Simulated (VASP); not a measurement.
# Mn (Im-3m) in VASP: single point with LDA

Aim: the single point of Mn with LDA.

Everything below comes from runs of VASP 6.6.1. Logs are shortened: lines on timing, memory, paths and dates and some standing lists are left out, and cuts for length are marked.

## Step 1: The cell of the first run

The structure is cubic, space group Im-3m (No. 229). Conventional cell: a = 2.727 Å, b = 2.727 Å, c = 2.727 Å, α = 90.00°, β = 90.00°, γ = 90.00°. Within 3.1 Å of Mn (site symmetry m-3m) lie 14 Mn at 2.36 to 2.73 Å.

## Step 2: Single point, LDA

Input file INCAR:

```
ALGO     = Normal         # electronic algorithm
EDIFF    = 1E-6           # SCF threshold, eV
ENCUT    = 520            # plane-wave cutoff, eV
GGA      = CA             # functional
ISIF     = 2              # what is computed and relaxed
ISMEAR   = -1             # smearing method
LASPH    = True           # aspherical terms in the spheres
LCHARG   = False          # write CHGCAR
LREAL    = False          # projectors in reciprocal space
LWAVE    = False          # write WAVECAR
NBANDS   = 12             # bands
NELM     = 60             # most SCF steps
PREC     = Accurate       # precision mode
SIGMA    = 0.13605693000000002 # smearing width, eV
```

Input file KPOINTS:

```
k-points
0
Gamma
  17 17 17
```

Input file POSCAR:

```
Mn
1.0
   -1.3634234684      1.3634234684      1.3634234684
    1.3634234684     -1.3634234684      1.3634234684
    1.3634234684      1.3634234684     -1.3634234684
Mn
1
Direct
    0.0000000000      0.0000000000      0.0000000000
```

Potentials or basis: VASP PAW LDA potentials, release 64 (Mn_pv).

The run is started by

```console
$ cat potpaw_LDA.64/Mn_pv/POTCAR > POTCAR
$ mpirun -np 1 vasp_std > vasp.out
```

OUTCAR:

```text
EDIFF = 1E-6
   ENCUT = 520
   GGA = CA
   ISIF = 2
   ISMEAR = -1
   LASPH = True
   LREAL = False
   NELM = 60
   PREC = Accurate

 ion  position               nearest neighbor table
   1  0.000  0.000  0.000-

  LATTYP: Found a body centered cubic cell.
 ALAT       =     2.7268469368

  Lattice vectors:

 A1 = (  -1.3634234684,   1.3634234684,   1.3634234684)
 A2 = (   1.3634234684,  -1.3634234684,   1.3634234684)
 A3 = (   1.3634234684,   1.3634234684,  -1.3634234684)

Analysis of symmetry for initial positions (statically):
=====================================================================
 Subroutine PRICEL returns:
 Original cell was already a primitive cell.

 Routine SETGRP: Setting up the symmetry group for a
 body centered cubic supercell.

 Subroutine GETGRP returns: Found 48 space group operations
 (whereof 48 operations were pure point group operations)
 out of a pool of 48 trial point group operations.

The static configuration has the point symmetry O_h .

Analysis of symmetry for dynamics (positions and initial velocities):
=====================================================================
 Subroutine PRICEL returns:
 Original cell was already a primitive cell.

 Routine SETGRP: Setting up the symmetry group for a
 body centered cubic supercell.

 Subroutine GETGRP returns: Found 48 space group operations
 (whereof 48 operations were pure point group operations)
 out of a pool of 48 trial point group operations.

The dynamic configuration has the point symmetry O_h .

 Subroutine INISYM returns: Found 48 space group operations
 (whereof 48 operations are pure point group operations),
 and found     1 'primitive' translations

----------------------------------------------------------------------------------------

                                     Primitive cell

  volume of cell :      10.1380

  direct lattice vectors                    reciprocal lattice vectors
    -1.363423468  1.363423468  1.363423468     0.000000000  0.366723921  0.366723921
     1.363423468 -1.363423468  1.363423468     0.366723921  0.000000000  0.366723921
     1.363423468  1.363423468 -1.363423468     0.366723921  0.366723921  0.000000000

  length of vectors
     2.361518720  2.361518720  2.361518720     0.518625942  0.518625942  0.518625942

  position of ions in fractional coordinates (direct lattice)
     0.000000000  0.000000000  0.000000000

  ion indices of the primitive-cell ions
   primitive index   ion index
                 1           1

----------------------------------------------------------------------------------------

 KPOINTS: k-points

Automatic generation of k-mesh.
 Grid dimensions read from file:
 generate k-points for:   17   17   17

 Generating k-lattice:

  Cartesian coordinates                     Fractional coordinates (reciprocal lattice)
     0.000000000  0.021571995  0.021571995     0.058823529  0.000000000  0.000000000
     0.021571995  0.000000000  0.021571995     0.000000000  0.058823529  0.000000000
     0.021571995  0.021571995  0.000000000     0.000000000  0.000000000  0.058823529

  Length of vectors
     0.030507408  0.030507408  0.030507408

  Shift w.r.t. Gamma in fractional coordinates (k-lattice)
     0.000000000  0.000000000  0.000000000

 Subroutine IBZKPT returns following result:
 ===========================================

 Found    165 irreducible k-points:

 Following reciprocal coordinates:
            Coordinates               Weight
  0.000000  0.000000  0.000000      1.000000
  0.058824  0.000000  0.000000     12.000000
  0.117647  0.000000  0.000000     12.000000
  0.176471  0.000000  0.000000     12.000000
  0.235294  0.000000  0.000000     12.000000
  0.294118  0.000000  0.000000     12.000000
[... 16 lines left out ...]
  0.411765  0.117647  0.000000     48.000000
  0.176471  0.176471  0.000000     24.000000
 [... further k-points ...]
   k-points           NKPTS =    165   k-points in BZ     NKDIM =    165   number of bands    NBANDS=     12
   number of dos      NEDOS =    301   number of ions     NIONS =      1
   total plane-waves  NPLWV =   5832
   dimension x,y,z NGX =    18 NGY =   18 NGZ =   18
   dimension x,y,z NGXF=    36 NGYF=   36 NGZF=   36
   ions per type =               1
   NGX,Y,Z   is equivalent  to a cutoff of  12.67, 12.67, 12.67 a.u.
   NGXF,Y,Z  is equivalent  to a cutoff of  25.34, 25.34, 25.34 a.u.
 SYSTEM =  unknown system
   PREC   = accura    normal or accurate (medium, high low for compatibility)
   ISTART =      0    job   : 0-new  1-cont  2-samecut
   ICHARG =      2    charge: 1-file 2-atom 10-const
   ISPIN  =      1    spin polarized calculation?
   LNONCOLLINEAR =      F non collinear calculations
   LSORBIT =      F    spin-orbit coupling
   LASPH  =      T    aspherical Exc in radial PAW
   ENCUT  =  520.0 eV  38.22 Ry    6.18 a.u.   4.39  4.39  4.39*2*pi/ulx,y,z
   NELM   =     60;   NELMIN=  2; NELMDL= -5     # of ELM steps
   EDIFF  = 0.1E-05   stopping-criterion for ELM
   LREAL  =      F    real-space projection
   EDIFFG = 0.1E-04   stopping-criterion for IOM
   NSW    =      0    number of steps for IOM
   IBRION =     -1    ionic relax: 0-MD 1-quasi-New 2-CG
   NFREE  =      0    steps in history (QN), initial steepest desc. (CG)
   ISIF   =      2    stress and relaxation
   ISYM   =      2    0-nonsym 1-usesym 2-fastsym
   POTIM  = 0.5000    time-step for ionic-motion
   TEBEG  =    0.0;   TEEND  =   0.0 temperature during run
   PSTRESS=    0.0 pullay stress
   NELECT =      13.0000    total number of electrons
   NUPDOWN=      -1.0000    fix difference up-down
   EMIN   =  10.00;   EMAX   =-10.00  energy-range for DOS
   EFERMI =   0.00;   METHOD = LEGACY
   ISMEAR =    -1;   SIGMA  =   0.14  broadening in eV -4-tet -1-fermi 0-gaus
   EFERMI_NEDOS =   21; number of points for ismear=-14 and -15
   IALGO  =     38    algorithm
   IMIX   =      4    mixing-type and parameters
     AMIX     =   0.40;   BMIX     =  1.00
     AMIX_MAG =   1.60;   BMIX_MAG =  1.00
  volume/ion in A,a.u.               =      10.14        68.41
  Fermi-wavevector in a.u.,A,eV,Ry     =   1.778574  3.361017 43.039639  3.163324
  Thomas-Fermi vector in A             =   2.843740
   LORBIT       =      0    0 simple, 1 ext, 2 COOP (PROOUT), +10 PAW based schemes
   GGA     = CA    functional components
   LHFCALC =     F    Hartree Fock is set to
   AEXX    =    0.0000 exact exchange contribution
   IVDW    =     0    specifies the selected vdW correction
   LEPSILON=     F    determine dielectric tensor
   LRPA    =     F    only Hartree local field effects (RPA)
 non-spin polarized calculation
  energy-cutoff  :      520.00
  volume of cell :       10.14
 maximum number of plane-waves:       281
 NGX is ok and might be reduce to    18
   NGX =  9   NGY =  9   NGZ =  9

 number of electron      12.9999987 magnetization

 Free energy of the ion-electron system (eV)
  ---------------------------------------------------
  ext. energy  EPLUGINS =         0.00000000
  ---------------------------------------------------
  free energy    TOTEN  =       -10.07928658 eV

  energy without entropy =       -9.95979722  energy(sigma->0) =      -10.01954190

 E-fermi :  11.5107     XC(G=0): -14.7343

 val. band max:       11.5087289299   @ k =   0.4706   0.0588   0.0000
 cond. band min:      11.5161362377   @ k =  -0.4706   0.4706   0.2941
 fundamental gap:      0.0074073079
 Fermi energy:        11.5107422152

 k-point     1 :       0.0000    0.0000    0.0000
  band No.  band energies     occupation
      1     -36.0188      2.00000
      2     -36.0188      2.00000
      3     -36.0188      2.00000
      4       2.6659      2.00000
      5       9.8069      1.99999
      6       9.8069      1.99999
      7       9.8069      1.99999
      8      11.8559      0.14658
      9      11.8559      0.14658
     10      35.7690      0.00000
     11      35.7690      0.00000
     12      35.7690      0.00000

 k-point     2 :       0.0588    0.0000    0.0000
  band No.  band energies     occupation
      1     -36.0523      2.00000
      2     -36.0291      2.00000
      3     -36.0190      2.00000
      4       2.8293      2.00000
      5       9.7469      2.00000
      6       9.7985      1.99999
      7       9.9144      1.99998
      8      11.7900      0.22760
      9      11.8603      0.14227
     10      35.3188      0.00000
     11      35.7072      0.00000
     12      35.8654      0.00000

 k-point     3 :       0.1176    0.0000    0.0000
  band No.  band energies     occupation
      1     -36.1475      2.00000
      2     -36.0586      2.00000
      3     -36.0196      2.00000
      4       3.3040      2.00000
      5       9.5780      2.00000
      6       9.7552      2.00000
      7      10.2287      1.99984
      8      11.6408      0.55550
      9      11.8753      0.12840
     10      34.0681      0.00000
     11      35.3812      0.00000
     12      36.1305      0.00000
[... 286 lines left out ...]
 k-point    23 :       0.4118    0.1176    0.0000
  band No.  band energies     occupation
      1     -36.9190      2.00000
      2     -36.3562      2.00000
      3     -36.0691      2.00000
      4       6.5689      2.00000
      5       8.2947      2.00000
      6      10.6413      1.99665
      7      11.8178      0.18949
      8      12.5997      0.00067
      9      15.1175      0.00000
     10      21.7097      0.00000
     11      28.7391      0.00000
     12      32.7839      0.00000

 k-point    24 :       0.1765    0.1765    0.0000
  band No.  band energies     occupation
      1     -36.6235      2.00000
      2     -36.2157      2.00000
      3     -36.0802      2.00000
      4       6.1136      2.00000
      5       8.8152      2.00000
      6       9.0242      2.00000
      7      11.3713      1.47183
      8      12.1712      0.01547
      9      12.7056      0.00031
     10      28.6624      0.00000
     11      29.7174      0.00000
     12      35.6999      0.00000

 [... further k-points ...]
[... 5 lines left out ...]
  --------------------------------------------------------------------------------------
  -------------------------------------------------------------------------------------
  Total        0.0440083      0.0440083      0.0440083      0.0000000      0.0000000     -0.0000000
  in kB        6.9549259      6.9549259      6.9549259      0.0000000      0.0000000     -0.0000000
  external PRESSURE =       6.9549259 kB  Pullay stress =       0.0000000 kB

 VOLUME and BASIS-vectors are now :
 -----------------------------------------------------------------------------
  energy-cutoff  :      520.00
  volume of cell :       10.14
      direct lattice vectors                 reciprocal lattice vectors
    -1.363423468  1.363423468  1.363423468     0.000000000  0.366723921  0.366723921
     1.363423468 -1.363423468  1.363423468     0.366723921  0.000000000  0.366723921
     1.363423468  1.363423468 -1.363423468     0.366723921  0.366723921  0.000000000

 POSITION                                       TOTAL-FORCE (eV/Angst)
 -----------------------------------------------------------------------------------
      0.00000      0.00000      0.00000        -0.000000      0.000000     -0.000000
 -----------------------------------------------------------------------------------
    total drift:                                0.000000      0.000000      0.000000

  FREE ENERGIE OF THE ION-ELECTRON SYSTEM (eV)
  ---------------------------------------------------
  free  energy   TOTEN  =       -10.0792865781 eV

  energy  without entropy=       -9.9597972180  energy(sigma->0) =      -10.01954190
```

Wall time 18 s (1 thread of Intel Xeon 8259CL, shared host); peak memory 0.13 GiB.

Results:

| Quantity | Value |
| --- | --- |
| Free energy | -10.0793 eV |
| Pressure | 0.7 GPa |

Caveat: the run has no spin polarisation.
